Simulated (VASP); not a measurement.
Input of a VASP 6.6.1 run:

The input INCAR:

```
SYSTEM = O
ALGO = Normal
EDIFF = 1E-6
ENCUT = 600
GGA = PE
GGA_COMPAT = .FALSE.
ISIF = 2
ISMEAR = -5
LASPH = .TRUE.
LCHARG = .TRUE.
LELF = .TRUE.
LREAL = .FALSE.
LVHAR = .TRUE.
LWAVE = .FALSE.
NBANDS = 13
NELM = 120
PREC = Accurate
SIGMA = 0.1
```

The input KPOINTS:

```
k-points
0
G
  10 10 10
  0 0 0
```

The input POSCAR:

```
O
1.0
    0.0000000000      2.1708564400      2.1708564400
    2.1708564400      0.0000000000      2.1708564400
    2.1708564400      2.1708564400      0.0000000000
O
2
Direct
    0.2500000000      0.2500000000      0.2500000000
    0.0000000000      0.0000000000      0.0000000000
```

Potentials or basis: VASP PAW PBE potentials, release 64 (O).

Launch:

```console
$ cat potpaw_PBE.64/O/POTCAR > POTCAR
$ mpirun -np 1 vasp_std > vasp.out
```

(1) What does it give for the band gap on the k mesh?

(2) Predict the pressure.

## Answers

(1) zero (bands 6 and 7 overlap by 1.13 eV).

(2) 5.5 GPa.

Caveat: the cell stands under pressure; tetrahedron occupations give inexact forces and stress in metals.

Time and hardware: the PBE single point behind this (2 atoms in its input) took 16 s on one MPI rank of Intel Xeon Platinum 8259CL (Skylake/Cascade Lake). The host was shared, so the time is rough.
